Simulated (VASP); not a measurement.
# H20CO9 in VASP: notebook, part 2 of 2

VASP 6.6.1.

## (3) Single point, PBE+D3(BJ)

Contents of INCAR:

```
SYSTEM = H20CO9
PREC = Accurate
ENCUT = 520
EDIFF = 1E-6
ISMEAR = -1
SIGMA = 0.02
LREAL = .False.
LASPH = .True.
NELM = 120
ALGO = Normal
ISIF = 2
LWAVE = .False.
LCHARG = .True.
GGA = PE
IVDW = 12
LELF = .True.
LVHAR = .True.
NBANDS = 60
GGA_COMPAT = .False.
```

Contents of KPOINTS:

```
regular mesh
0
Gamma
  1 1 1
  0 0 0
```

Contents of POSCAR:

```
H20CO9
1.0
    6.7459970000      0.0000000000      0.0000000000
    0.0000000000      6.7459970000      0.0000000000
    0.0000000000      0.0000000000      6.7459970000
O H C
9 20 1
Direct
    0.2904982021      0.9904392190      0.8253190744
    0.8295882729      0.3091462982      0.4289655035
   -0.0125259469      0.5373557089      0.9470060541
    0.5250076453      0.6019421592      0.1704418191
    0.1928551110      0.7160839235      0.3972874580
    0.6661431957      0.7774536514      0.8615776141
    0.8317673429      0.1320190329      0.0763563933
    0.9307297350     -0.0082567484      0.6357844511
    0.4555442287      0.2382894626      0.0880818654
    0.3528759352      1.1175664620      0.8801664157
    0.4058110313      0.9225767518      0.7771868265
    0.9027279437      0.4294546825      0.4111178822
    0.8405280939      0.2411207713      0.2946339881
    0.0570264114      0.5453456324      0.8224136477
   -0.0752446228      0.4075009224      0.9621854264
    0.4414321560      0.6675810855      0.2754522423
    0.5167953677      0.6968132361      0.0558553465
    0.1157871846      0.8198639875      0.4573527086
    0.1434332094      0.6785505538      0.2703529219
    0.7350284917      0.8577383002      0.7511862220
    0.7824047357      0.7134897925      0.9184261422
    0.6815597457      0.1624518955      0.0394604385
    0.8583905389      0.0031870752      0.0273199054
    0.8994519268      0.1255559408      0.5736883666
    1.0652243101      0.0075600389      0.6980732425
    0.3242219052      0.0219241129      0.2522384756
    0.4739106762      0.3935519094      0.1099170367
    0.3355174928      0.2644086560      0.3602432672
    0.1638897853      0.2145716934      0.1736733651
    0.3086719428      0.1766084390      0.2239846831
```

Potentials or basis: VASP PAW PBE potentials, release 64 (O, H, C).

Run with:

```sh
$ cat potpaw_PBE.64/O/POTCAR potpaw_PBE.64/H/POTCAR potpaw_PBE.64/C/POTCAR > POTCAR
$ mpirun -np 1 vasp_gam > vasp.out
```

OUTCAR:

```text
SYSTEM = H20CO9
   PREC = Accurate
   ENCUT = 520
   EDIFF = 1E-6
   ISMEAR = -1
   LREAL = .False.
   LASPH = .True.
   NELM = 120
   ISIF = 2
   GGA = PE
   IVDW = 12
 IVDW          = 12

 ion  position               nearest neighbor table
   1  0.290  0.990  0.825-  11 0.96  10 1.02
   2  0.830  0.309  0.429-  12 0.96  13 1.02
   3  0.987  0.537  0.947-  14 0.96  15 0.98
   4  0.525  0.602  0.170-  17 1.01  16 1.01
   5  0.193  0.716  0.397-  19 0.95  18 0.96
   6  0.666  0.777  0.862-  21 0.97  20 1.03
   7  0.832  0.132  0.076-  23 0.95  22 1.06
   8  0.931  0.992  0.636-  25 1.01  24 1.02
   9  0.456  0.238  0.088-  27 1.06  30 1.41
  10  0.353  0.118  0.880-   1 1.02
  11  0.406  0.923  0.777-   1 0.96
  12  0.903  0.429  0.411-   2 0.96
  13  0.841  0.241  0.295-   2 1.02
  14  0.057  0.545  0.822-   3 0.96
  15  0.925  0.408  0.962-   3 0.98
[... 12 lines left out ...]
  28  0.336  0.264  0.360-  30 1.11
  29  0.164  0.215  0.174-  30 1.07
  30  0.309  0.177  0.224-  29 1.07  26 1.07  28 1.11   9 1.41

  LATTYP: Found a simple cubic cell.
 ALAT       =     6.7459970000

  Lattice vectors:

 A1 = (   6.7459970000,   0.0000000000,   0.0000000000)
 A2 = (   0.0000000000,   6.7459970000,   0.0000000000)
 A3 = (   0.0000000000,   0.0000000000,   6.7459970000)

Analysis of symmetry for initial positions (statically):
=====================================================================
 Subroutine PRICEL returns:
 Original cell was already a primitive cell.

 Routine SETGRP: Setting up the symmetry group for a
 simple cubic supercell.

 Subroutine GETGRP returns: Found  1 space group operations
 (whereof  1 operations were pure point group operations)
 out of a pool of 48 trial point group operations.

The static configuration has the point symmetry C_1 .

Analysis of symmetry for dynamics (positions and initial velocities):
=====================================================================
[... 165 lines left out ...]
  Thomas-Fermi vector in A             =   2.171288
   LORBIT       =      0    0 simple, 1 ext, 2 COOP (PROOUT), +10 PAW based schemes
   GGA     = PE    functional components
   LHFCALC =     F    Hartree Fock is set to
   AEXX    =    0.0000 exact exchange contribution
   IVDW    =    12    specifies the selected vdW correction
   LEPSILON=     F    determine dielectric tensor
   LRPA    =     F    only Hartree local field effects (RPA)
 non-spin polarized calculation
  energy-cutoff  :      520.00
  volume of cell :      307.00
 maximum number of plane-waves:      4145
 NGX is ok and might be reduce to    50

 number of electron      77.9999996 magnetization

 Free energy of the ion-electron system (eV)
  ---------------------------------------------------
  ext. energy  EPLUGINS =         0.00000000
  ---------------------------------------------------
  free energy    TOTEN  =      -146.92124401 eV

  energy without entropy =     -146.92124401  energy(sigma->0) =     -146.92124401

 E-fermi :  -2.9482     XC(G=0):  -6.6784

 val. band max:       -3.4377207620   @ k =   0.0000   0.0000   0.0000
 cond. band min:       1.0995571459   @ k =   0.0000   0.0000   0.0000
 fundamental gap:      4.5372779079
 Fermi energy:        -2.9481970607

 k-point     1 :       0.0000    0.0000    0.0000
  band No.  band energies     occupation
      1     -22.7684      2.00000
      2     -22.5993      2.00000
      3     -22.5402      2.00000
      4     -22.1414      2.00000
      5     -22.0301      2.00000
      6     -21.9525      2.00000
[... 43 lines left out ...]
     50       6.3395      0.00000
     51       6.5634      0.00000
 [bands above 51 left out]

------------------------ aborting loop because EDIFF is reached ----------------------------------------

 Edisp (eV)   -1.02573

 E8    (eV) :    -0.2132

  FORCE on cell =-STRESS in cart. coord.  units (eV):
  Direction    XX          YY          ZZ          XY          YZ          ZX
  --------------------------------------------------------------------------------------
  -------------------------------------------------------------------------------------
  Total      -0.52076     0.24175     0.52169    -1.28059    -0.07066    -0.05746
  in kB      -2.71775     1.26167     2.72259    -6.68315    -0.36876    -0.29986
  external pressure =        0.42 kB  Pullay stress =        0.00 kB

 VOLUME and BASIS-vectors are now :
 -----------------------------------------------------------------------------
  energy-cutoff  :      520.00
  volume of cell :      307.00
      direct lattice vectors                 reciprocal lattice vectors
     6.745997000  0.000000000  0.000000000     0.148236058  0.000000000  0.000000000
     0.000000000  6.745997000  0.000000000     0.000000000  0.148236058  0.000000000
     0.000000000  0.000000000  6.745997000     0.000000000  0.000000000  0.148236058

 POSITION                                       TOTAL-FORCE (eV/Angst)
 -----------------------------------------------------------------------------------
      1.95970      6.68150      5.56760        -0.091279      1.494766      0.313911
      5.59640      2.08550      2.89380        -0.191614     -0.840796     -0.623553
      6.66150      3.62500      6.38850        -0.102010      0.462947      0.787694
      3.54170      4.06070      1.14980        -0.900654      1.208381      0.236203
      1.30100      4.83070      2.68010         1.287318     -0.892480      0.748375
      4.49380      5.24470      5.81220         0.394639      1.339303     -1.503196
[... 22 lines left out ...]
      1.10560      1.44750      1.17160        -1.141293     -0.027777     -0.591585
      2.08230      1.19140      1.51100         1.011777      1.256559      1.252361
 -----------------------------------------------------------------------------------
    total drift:                                0.002155     -0.000850     -0.001773

  FREE ENERGIE OF THE ION-ELECTRON SYSTEM (eV)
  ---------------------------------------------------
  free  energy   TOTEN  =      -147.9469749535 eV

  energy  without entropy=     -147.9469749535  energy(sigma->0) =     -147.94697495
```

OSZICAR:

```text
N       E                     dE             d eps       ncg     rms          rms(c)
DAV:   1     0.668597288679E+03    0.66860E+03   -0.42060E+04   120   0.120E+03
DAV:   2    -0.849189375006E+02   -0.75352E+03   -0.71022E+03   156   0.291E+02
DAV:   3    -0.160137491854E+03   -0.75219E+02   -0.74699E+02   144   0.102E+02
DAV:   4    -0.161455632149E+03   -0.13181E+01   -0.13152E+01   152   0.149E+01
DAV:   5    -0.161479137383E+03   -0.23505E-01   -0.23489E-01   160   0.190E+00    0.230E+01
DAV:   6    -0.147646025810E+03    0.13833E+02   -0.41351E+01   144   0.252E+01    0.908E+00
DAV:   7    -0.147150412056E+03    0.49561E+00   -0.17986E+00   152   0.526E+00    0.561E+00
DAV:   8    -0.146920963379E+03    0.22945E+00   -0.58797E-01   144   0.407E+00    0.793E-01
DAV:   9    -0.146916453700E+03    0.45097E-02   -0.86525E-02   144   0.137E+00    0.386E-01
DAV:  10    -0.146921558462E+03   -0.51048E-02   -0.19892E-02   136   0.584E-01    0.208E-01
DAV:  11    -0.146920995447E+03    0.56301E-03   -0.27441E-03   152   0.299E-01    0.101E-01
DAV:  12    -0.146921248158E+03   -0.25271E-03   -0.12574E-03   128   0.170E-01    0.346E-02
DAV:  13    -0.146921247024E+03    0.11336E-05   -0.12984E-04   144   0.652E-02    0.148E-02
DAV:  14    -0.146921244776E+03    0.22481E-05   -0.32021E-05   128   0.329E-02    0.971E-03
DAV:  15    -0.146921244005E+03    0.77048E-06   -0.51922E-06   152   0.134E-02
   1 F= -.14794697E+03 E0= -.14794697E+03  d E =-.238965E-10
```

stdout:

```text
POSCAR found type information on POSCAR O H C
 POSCAR found :  3 types and      30 ions
 scaLAPACK will be used
 -----------------------------------------------------------------------------
|                                                                             |
|                                                                             |
|     You have a (more or less) 'large supercell' and for larger cells it     |
|     might be more efficient to use real-space projection operators.         |
|     Therefore, try LREAL= Auto in the INCAR file.                           |
|     Mind: For very accurate calculation, you might also keep the            |
|     reciprocal projection scheme (i.e. LREAL=.FALSE.).                      |
|                                                                             |
 -----------------------------------------------------------------------------

 LDA part: xc-table for (Slater+PW92), standard interpolation
 POSCAR, INCAR and KPOINTS ok, starting setup
 FFT: planning ... GRIDC
 FFT: planning ... GRID_SOFT
 FFT: planning ... GRID
 WAVECAR not read
 entering main loop
```

It took 43 s on 1 thread of Intel Xeon Platinum 8259CL at 2.50GHz (Skylake/Cascade Lake), shared host; peak memory 0.32 GiB.

Results:

```yaml
Free_energy: -147.9470 eV
Pressure: 0.0 GPa
Largest_force: 2.878 eV/Å
Dispersion_energy_per_atom: -0.034 eV
```

Forces in eV/Å, atoms in the order of the input:
```
O   -0.091  1.495  0.314
O   -0.192 -0.841 -0.624
O   -0.102  0.463  0.788
O   -0.901  1.208  0.236
O    1.287 -0.892  0.748
O    0.395  1.339 -1.503
O   -1.792  2.250 -0.104
O    0.574  0.347 -0.249
O    0.415  1.380 -1.250
H   -0.594 -0.984 -0.080
H    0.523 -0.687 -0.259
H    0.371  0.774  0.118
H   -0.205  0.077  0.686
H    0.108 -0.301 -0.322
H    0.212 -0.316 -0.266
H    0.481 -0.650 -0.448
H    0.349 -0.554  0.384
H   -0.902  0.709  0.093
H   -0.833  0.050 -0.901
H   -0.459 -0.483  0.884
H    0.370 -0.809  0.176
H    1.451 -0.587  1.021
H    0.204 -1.173 -0.557
H    0.053 -0.539  0.084
H   -0.449 -0.111  0.077
H    0.019 -0.936  0.160
H    0.003 -1.000 -0.090
H   -0.167 -0.457  0.223
H   -1.141 -0.028 -0.592
C    1.012  1.257  1.252
```

Caveat: the k points lie up to 0.93 Å⁻¹ apart, too coarse for converged energies, forces and pressures; the atoms stand as in a frame of molecular dynamics.
